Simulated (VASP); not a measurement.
# Ga2O3 (R-3c) in VASP: single point with PBE+D3(BJ)

Aim: the single point of Ga2O3 with PBE+D3(BJ).

Everything below comes from runs of VASP 6.6.1. Logs are shortened: lines on timing, memory, paths and dates and some standing lists are left out, and cuts for length are marked.

## Step 1: The cell of the first run

The structure is trigonal, space group R-3c (No. 167). Conventional cell: a = 5.032 Å, b = 5.032 Å, c = 13.532 Å, α = 90.00°, β = 90.00°, γ = 120.00°. Ga (site symmetry 3) has 6 O at 1.94 to 2.09 Å within 2.6 Å. Within 2.9 Å of O (site symmetry 2) lie 4 Ga at 1.94 to 2.09 Å and 8 O at 2.64 to 2.86 Å.

## Step 2: Single point, PBE+D3(BJ)

File INCAR:

```
ALGO = Normal
EDIFF = 1E-6
ENCUT = 600
GGA = PE
GGA_COMPAT = False
ISIF = 2
ISMEAR = 0
IVDW = 12
LASPH = True
LCHARG = False
LREAL = False
LWAVE = False
NBANDS = 55
NELM = 120
PREC = Accurate
SIGMA = 0.02
```

File KPOINTS:

```
k-points
0
Gamma
  6 6 6
```

File POSCAR:

```
Ga2O3
1.0
    2.5161843272      1.4527197154      4.5105405420
   -2.5161843272      1.4527197154      4.5105405420
    0.0000000000     -2.9054393806      4.5105405581
Ga O
4 6
Direct
    0.3559062404      0.3559062404      0.3559062404
    0.1440937596      0.1440937596      0.1440937596
    0.6440937596      0.6440937596      0.6440937596
    0.8559062404      0.8559062404      0.8559062404
    0.5531578652      0.9468421348      0.2500000000
    0.2500000000      0.5531578652      0.9468421348
    0.9468421348      0.2500000000      0.5531578652
    0.4468421348      0.0531578652      0.7500000000
    0.7500000000      0.4468421348      0.0531578652
    0.0531578652      0.7500000000      0.4468421348
```

Potentials or basis: VASP PAW PBE potentials, release 64 (Ga_d, O).

Command:

```sh
cat potpaw_PBE.64/Ga_d/POTCAR potpaw_PBE.64/O/POTCAR > POTCAR
mpirun -np 1 vasp_std > vasp.out
```

OUTCAR:

```text
EDIFF = 1E-6
   ENCUT = 600
   GGA = PE
   ISIF = 2
   ISMEAR = 0
   IVDW = 12
   LASPH = True
   LREAL = False
   NELM = 120
   PREC = Accurate
 IVDW          = 12

 ion  position               nearest neighbor table
   1  0.356  0.356  0.356-  10 1.94   8 1.94   9 1.94   5 2.09   6 2.09   7 2.09   2 2.87
   2  0.144  0.144  0.144-   9 1.94   8 1.94  10 1.94   5 2.09   7 2.09   6 2.09   1 2.87
   3  0.644  0.644  0.644-   7 1.94   5 1.94   6 1.94   8 2.09   9 2.09  10 2.09   4 2.87
   4  0.856  0.856  0.856-   6 1.94   5 1.94   7 1.94   8 2.09  10 2.09   9 2.09   3 2.87
   5  0.553  0.947  0.250-   3 1.94   4 1.94   1 2.09   2 2.09
   6  0.250  0.553  0.947-   4 1.94   3 1.94   1 2.09   2 2.09
   7  0.947  0.250  0.553-   3 1.94   4 1.94   2 2.09   1 2.09
   8  0.447  0.053  0.750-   1 1.94   2 1.94   3 2.09   4 2.09
   9  0.750  0.447  0.053-   2 1.94   1 1.94   3 2.09   4 2.09
  10  0.053  0.750  0.447-   1 1.94   2 1.94   4 2.09   3 2.09

  LATTYP: Found a trigonal (rhomboedric) cell.
 ALAT       =     5.3653102539
 COS(alpha) =     0.5601291115

  Lattice vectors:

 A1 = (   2.5161843272,   1.4527197154,   4.5105405420)
 A2 = (  -2.5161843272,   1.4527197154,   4.5105405420)
 A3 = (   0.0000000000,  -2.9054393806,   4.5105405581)

Analysis of symmetry for initial positions (statically):
=====================================================================
 Subroutine PRICEL returns:
 Original cell was already a primitive cell.

 Routine SETGRP: Setting up the symmetry group for a
 trigonal (rhombohedral) supercell.

 Subroutine GETGRP returns: Found 12 space group operations
 (whereof  6 operations were pure point group operations)
 out of a pool of 12 trial point group operations.

The static configuration has the point symmetry S_6 .
 The point group associated with its full space group is D_3d.

Analysis of symmetry for dynamics (positions and initial velocities):
=====================================================================
 Subroutine PRICEL returns:
 Original cell was already a primitive cell.

 Routine SETGRP: Setting up the symmetry group for a
 trigonal (rhombohedral) supercell.

 Subroutine GETGRP returns: Found 12 space group operations
 (whereof  6 operations were pure point group operations)
 out of a pool of 12 trial point group operations.

The dynamic configuration has the point symmetry S_6 .
 The point group associated with its full space group is D_3d.

 Subroutine INISYM returns: Found 12 space group operations
 (whereof  6 operations are pure point group operations),
 and found     1 'primitive' translations

----------------------------------------------------------------------------------------

                                     Primitive cell

  volume of cell :      98.9246

  direct lattice vectors                    reciprocal lattice vectors
     2.516184327  1.452719715  4.510540542     0.198713582  0.114727340  0.073900972
    -2.516184327  1.452719715  4.510540542    -0.198713582  0.114727340  0.073900972
     0.000000000 -2.905439381  4.510540558     0.000000000 -0.229454680  0.073900973

  length of vectors
     5.365310254  5.365310254  5.365310254     0.241061826  0.241061826  0.241061826

  position of ions in fractional coordinates (direct lattice)
     0.355906240  0.355906240  0.355906240
     0.144093760  0.144093760  0.144093760
     0.644093760  0.644093760  0.644093760
     0.855906240  0.855906240  0.855906240
     0.553157865  0.946842135  0.250000000
     0.250000000  0.553157865  0.946842135
     0.946842135  0.250000000  0.553157865
     0.446842135  0.053157865  0.750000000
     0.750000000  0.446842135  0.053157865
     0.053157865  0.750000000  0.446842135

  ion indices of the primitive-cell ions
   primitive index   ion index
                 1           1
                 2           2
                 3           3
                 4           4
                 5           5
                 6           6
                 7           7
                 8           8
                 9           9
                10          10

----------------------------------------------------------------------------------------

 KPOINTS: k-points

Automatic generation of k-mesh.
 Grid dimensions read from file:
 generate k-points for:    6    6    6

 Generating k-lattice:

  Cartesian coordinates                     Fractional coordinates (reciprocal lattice)
     0.033118930  0.019121223  0.012316829     0.166666667  0.000000000  0.000000000
    -0.033118930  0.019121223  0.012316829     0.000000000  0.166666667  0.000000000
     0.000000000 -0.038242447  0.012316829     0.000000000  0.000000000  0.166666667

  Length of vectors
     0.040176971  0.040176971  0.040176971

  Shift w.r.t. Gamma in fractional coordinates (k-lattice)
     0.000000000  0.000000000  0.000000000

 Subroutine IBZKPT returns following result:
 ===========================================

 Found     32 irreducible k-points:

 Following reciprocal coordinates:
            Coordinates               Weight
  0.000000  0.000000  0.000000      1.000000
  0.166667  0.000000 -0.000000      6.000000
  0.333333 -0.000000  0.000000      6.000000
  0.500000  0.000000  0.000000      3.000000
  0.166667  0.166667 -0.000000      6.000000
  0.333333  0.166667  0.000000     12.000000
[... 16 lines left out ...]
  0.500000  0.500000  0.166667      6.000000
 -0.333333  0.500000  0.166667     12.000000
 [... further k-points ...]
   k-points           NKPTS =     32   k-points in BZ     NKDIM =     32   number of bands    NBANDS=     55
   number of dos      NEDOS =    301   number of ions     NIONS =     10
   total plane-waves  NPLWV = 110592
   dimension x,y,z NGX =    48 NGY =   48 NGZ =   48
   dimension x,y,z NGXF=    96 NGYF=   96 NGZF=   96
   ions per type =               4   6
   NGX,Y,Z   is equivalent  to a cutoff of  14.87, 14.87, 14.87 a.u.
   NGXF,Y,Z  is equivalent  to a cutoff of  29.75, 29.75, 29.75 a.u.
 SYSTEM =  unknown system
   PREC   = accura    normal or accurate (medium, high low for compatibility)
   ISTART =      0    job   : 0-new  1-cont  2-samecut
   ICHARG =      2    charge: 1-file 2-atom 10-const
   ISPIN  =      1    spin polarized calculation?
   LNONCOLLINEAR =      F non collinear calculations
   LSORBIT =      F    spin-orbit coupling
   LASPH  =      T    aspherical Exc in radial PAW
   ENCUT  =  600.0 eV  44.10 Ry    6.64 a.u.  10.72 10.72 10.72*2*pi/ulx,y,z
   NELM   =    120;   NELMIN=  2; NELMDL= -5     # of ELM steps
   EDIFF  = 0.1E-05   stopping-criterion for ELM
   LREAL  =      F    real-space projection
   EDIFFG = 0.1E-04   stopping-criterion for IOM
   NSW    =      0    number of steps for IOM
   IBRION =     -1    ionic relax: 0-MD 1-quasi-New 2-CG
   NFREE  =      0    steps in history (QN), initial steepest desc. (CG)
   ISIF   =      2    stress and relaxation
   ISYM   =      2    0-nonsym 1-usesym 2-fastsym
   POTIM  = 0.5000    time-step for ionic-motion
   TEBEG  =    0.0;   TEEND  =   0.0 temperature during run
   PSTRESS=    0.0 pullay stress
   NELECT =      88.0000    total number of electrons
   NUPDOWN=      -1.0000    fix difference up-down
   EMIN   =  10.00;   EMAX   =-10.00  energy-range for DOS
   EFERMI =   0.00;   METHOD = LEGACY
   ISMEAR =     0;   SIGMA  =   0.02  broadening in eV -4-tet -1-fermi 0-gaus
   EFERMI_NEDOS =   21; number of points for ismear=-14 and -15
   IALGO  =     38    algorithm
   IMIX   =      4    mixing-type and parameters
     AMIX     =   0.40;   BMIX     =  1.00
     AMIX_MAG =   1.60;   BMIX_MAG =  1.00
  volume/ion in A,a.u.               =       9.89        66.76
  Fermi-wavevector in a.u.,A,eV,Ry     =   1.574470  2.975317 33.728235  2.478955
  Thomas-Fermi vector in A             =   2.675599
   LORBIT       =      0    0 simple, 1 ext, 2 COOP (PROOUT), +10 PAW based schemes
   GGA     = PE    functional components
   LHFCALC =     F    Hartree Fock is set to
   AEXX    =    0.0000 exact exchange contribution
   IVDW    =    12    specifies the selected vdW correction
   LEPSILON=     F    determine dielectric tensor
   LRPA    =     F    only Hartree local field effects (RPA)
 non-spin polarized calculation
 Gauss-broadening in eV      SIGMA  =   0.02
  energy-cutoff  :      600.00
  volume of cell :       98.92
 maximum number of plane-waves:      3316
 NGX is ok and might be reduce to    48
   NGX = 21   NGY = 21   NGZ = 21

 number of electron      87.9999995 magnetization

 Free energy of the ion-electron system (eV)
  ---------------------------------------------------
  ext. energy  EPLUGINS =         0.00000000
  ---------------------------------------------------
  free energy    TOTEN  =       -59.37876603 eV

  energy without entropy =      -59.37876603  energy(sigma->0) =      -59.37876603

 E-fermi :   4.4259     XC(G=0): -12.0567

 val. band max:        4.2801175471   @ k =  -0.1667   0.1667   0.0000
 cond. band min:       6.8448892626   @ k =   0.0000   0.0000   0.0000
 fundamental gap:      2.5647717155
 Fermi energy:         4.4258644627

 k-point     1 :       0.0000    0.0000    0.0000
  band No.  band energies     occupation
      1     -14.5317      2.00000
      2     -12.6117      2.00000
      3     -12.6117      2.00000
      4     -12.5832      2.00000
      5     -12.5689      2.00000
      6     -12.5689      2.00000
[... 47 lines left out ...]
     54      15.2942      0.00000
     55      16.4093      0.00000

 k-point     2 :       0.1667    0.0000   -0.0000
  band No.  band energies     occupation
      1     -14.4105      2.00000
      2     -12.7389      2.00000
      3     -12.6240      2.00000
      4     -12.6198      2.00000
      5     -12.5775      2.00000
      6     -12.5542      2.00000
[... 47 lines left out ...]
     54      15.8896      0.00000
     55      16.2288      0.00000
[... 1216 lines left out ...]
     54      16.3248      0.00000
     55      16.4192      0.00000

 k-point    24 :      -0.3333    0.5000    0.1667
  band No.  band energies     occupation
      1     -13.5377      2.00000
      2     -13.2383      2.00000
      3     -12.9466      2.00000
      4     -12.8259      2.00000
      5     -12.6053      2.00000
      6     -12.5638      2.00000
[... 47 lines left out ...]
     54      16.1573      0.00000
     55      16.4549      0.00000

 [... further k-points ...]

------------------------ aborting loop because EDIFF is reached ----------------------------------------

 Edisp (eV)   -2.11009

 E8    (eV) :    -0.8255

  FORCE on cell =-STRESS in cart. coord.  units (eV):
  Direction    XX          YY          ZZ          XY          YZ          ZX
  --------------------------------------------------------------------------------------
  -------------------------------------------------------------------------------------
  Total       0.45918     0.45918     0.38616     0.00000    -0.00000     0.00000
  in kB       7.43685     7.43685     6.25430     0.00000    -0.00000     0.00000
  external pressure =        7.04 kB  Pullay stress =        0.00 kB

 VOLUME and BASIS-vectors are now :
 -----------------------------------------------------------------------------
  energy-cutoff  :      600.00
  volume of cell :       98.92
      direct lattice vectors                 reciprocal lattice vectors
     2.516184327  1.452719715  4.510540542     0.198713582  0.114727340  0.073900972
    -2.516184327  1.452719715  4.510540542    -0.198713582  0.114727340  0.073900972
     0.000000000 -2.905439381  4.510540558     0.000000000 -0.229454680  0.073900973

 POSITION                                       TOTAL-FORCE (eV/Angst)
 -----------------------------------------------------------------------------------
      0.00000      0.00000      4.81599         0.000000      0.000000      0.014461
      0.00000      0.00000      1.94982         0.000000     -0.000000     -0.014461
      0.00000      0.00000      8.71563         0.000000     -0.000000     -0.014461
      0.00000      0.00000     11.58180         0.000000      0.000000      0.014461
     -0.99058      1.45272      7.89345         0.003207      0.000000      0.000000
     -0.76280     -1.58423      7.89345        -0.001603      0.002777     -0.000000
      1.75338      0.13151      7.89345        -0.001603     -0.002777      0.000000
      0.99058     -1.45272      5.63818        -0.003207      0.000000      0.000000
      0.76280      1.58423      5.63818         0.001603     -0.002777      0.000000
     -1.75338     -0.13151      5.63818         0.001603      0.002777     -0.000000
 -----------------------------------------------------------------------------------
    total drift:                                0.000000      0.000000     -0.000000

  FREE ENERGIE OF THE ION-ELECTRON SYSTEM (eV)
  ---------------------------------------------------
  free  energy   TOTEN  =       -61.4888538357 eV

  energy  without entropy=      -61.4888538357  energy(sigma->0) =      -61.48885384
```

Run time: 5.4 min. Hardware: 1 thread of AMD EPYC 7R43 (Zen 3), shared host; peak memory 0.36 GiB.

What came out:

- Free energy: -61.4889 eV
- Pressure: 0.7 GPa
- Largest force: 0.014 eV/Å
- Band gap on the k mesh: 2.56 eV (least direct gap 2.81 eV)
- Dispersion energy per atom: -0.211 eV

Forces in eV/Å, atoms in the order of the input:
```
Ga   0.000  0.000  0.014
Ga   0.000  0.000 -0.014
Ga   0.000  0.000 -0.014
Ga   0.000  0.000  0.014
O    0.003  0.000  0.000
O   -0.002  0.003  0.000
O   -0.002 -0.003  0.000
O   -0.003  0.000  0.000
O    0.002 -0.003  0.000
O    0.002  0.003  0.000
```

Stress tensor (GPa, compression positive):
```
0.74 0.00 0.00
0.00 0.74 0.00
0.00 0.00 0.63
```

A k mesh can miss the band edges.
